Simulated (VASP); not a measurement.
Set up this calculation in VASP 6.6.1, as the native input.

- Task: relaxation of the atoms
- Functional: PBEsol
- Potentials or basis: VASP PAW PBE potentials, release 64 (O, Mg)
- Cutoff: 520 eV
- k mesh: 1 × 1 × 1, shifted
- Occupations: fermi-dirac, width 0.05 eV
- Spin: no spin polarisation
- Dipole correction: no
- Further INCAR settings: LREAL = Auto; ALGO = Normal; EDIFF = 1e-06; ISYM = 0; IBRION = 2; EDIFFG = -0.03; NSW = 100

The structure of Mg33O32 (a cell with a defect) lies in POSCAR:

```
Mg33O32
1.0
    8.4288080000      0.0000000000      0.0000000000
    0.0000000000      8.4288080000      0.0000000000
    0.0000000000      0.0000000000      8.4288080000
O Mg
32 33
Direct
    0.2454550000      0.0018140000      0.0044490000
    0.2477700000      0.9981330000      0.5026640000
    0.2466820000      0.5034110000      0.0026370000
    0.2493460000      0.4974610000      0.5018800000
    0.7507370000      0.9982460000      0.9982720000
    0.7516080000      0.0012990000      0.5017700000
    0.7501040000      0.5008360000      0.0009400000
    0.7514320000      0.4967650000      0.5003770000
    0.0005920000      0.2487180000      0.0017000000
    0.0045070000      0.2484240000      0.5060080000
    0.9968800000      0.7500650000      0.0020550000
    0.0019080000      0.7478250000      0.5033190000
    0.5027580000      0.2536040000      0.9967370000
    0.5007220000      0.2473500000      0.5027140000
    0.5039890000      0.7495210000      0.0006490000
    0.5018090000      0.7489890000      0.5016890000
    0.9982180000      0.0024690000      0.2526300000
    0.9997510000      0.0032830000      0.7526550000
    0.0055550000      0.4993310000      0.2520150000
    0.9998930000      0.4989850000      0.7487040000
    0.5002150000      0.9962350000      0.2485970000
    0.5042270000      0.9967310000      0.7504880000
    0.4988610000      0.5003520000      0.2489460000
    0.4997770000      0.5011660000      0.7509910000
    0.2532460000      0.2506100000      0.2487570000
    0.2555310000      0.2529630000      0.7512030000
    0.2457770000      0.7495060000      0.2486650000
    0.2511890000      0.7510940000      0.7502080000
    0.7524240000      0.2479470000      0.2507560000
    0.7481990000      0.2482280000      0.7497350000
    0.7480640000      0.7514990000      0.2529530000
    0.7499790000      0.7501400000      0.7498140000
    0.0025940000      0.0031410000      0.0011760000
    0.9985000000      0.9969920000      0.4958870000
    0.0024310000      0.5009020000      0.0025790000
    0.0009820000      0.5021760000      0.4980080000
    0.5005550000      0.9984940000      0.9992050000
    0.5002960000      0.0011260000      0.4977820000
    0.5021330000      0.4995580000      0.0027160000
    0.4994510000      0.5002830000      0.4976000000
    0.2493700000      0.2480470000      0.9991260000
    0.2576460000      0.2449310000      0.4999690000
    0.2506300000      0.7446430000      0.9993600000
    0.2511750000      0.7490220000      0.5007180000
    0.7498180000      0.2556260000      0.9970620000
    0.7490500000      0.2485310000      0.5037600000
    0.7529700000      0.7541400000      0.9997480000
    0.7503310000      0.7453220000      0.5025760000
    0.2467990000      0.9967720000      0.2468650000
    0.2486120000      0.9990530000      0.7489300000
    0.2527300000      0.5004600000      0.2543370000
    0.2469240000      0.4969430000      0.7498440000
    0.7527920000      0.0008370000      0.2489850000
    0.7508260000      0.0009690000      0.7487160000
    0.7500120000      0.5031090000      0.2478910000
    0.7529870000      0.5014580000      0.7504110000
    0.0011250000      0.2458260000      0.2489910000
    0.9973020000      0.2449570000      0.7493000000
    0.9966620000      0.7504680000      0.2450490000
    0.0007810000      0.7470590000      0.7454950000
    0.4978670000      0.2498210000      0.2460190000
    0.4986570000      0.2491420000      0.7483500000
    0.5017950000      0.7492080000      0.2522370000
    0.4973260000      0.7508070000      0.7480650000
    0.3728560000      0.3732830000      0.3746340000
```

One way to write it, as run:

INCAR

```
PREC = Accurate
ENCUT = 520
EDIFF = 1E-6
ISMEAR = -1
SIGMA = 0.05
LREAL = Auto
LASPH = T
NELM = 80
ALGO = Normal
ISIF = 2
LWAVE = F
LCHARG = F
GGA = PS
IBRION = 2
NSW = 100
EDIFFG = -0.03
ISYM = 0
LUSENCCL = F
```

KPOINTS

```
Automatic mesh
0
Gamma
  1 1 1
  0.25 0.25 0.25
```

Potentials or basis: VASP PAW PBE potentials, release 64 (O, Mg).

The run is started by

```sh
$ cat potpaw_PBE.64/O/POTCAR potpaw_PBE.64/Mg/POTCAR > POTCAR
$ mpirun -np 1 vasp_std > vasp.out
```

Results of the run:

- Energy gained by relaxing: 143.1 meV/atom
- Ionic steps: 16
- Pressure after relaxing: 9.9 GPa
- Largest force after relaxing: 0.018 eV/Å
- Band gap on the k mesh: 1.27 eV

Caveat: the PAW data sets were made with another functional, which shifts forces and pressure a little.

Run time: 31 min on 1 × NVIDIA H100 80GB with 1 thread of AMD EPYC 7R13 Processor (Zen 3), with other jobs on the host, peak memory 1.6 GiB.
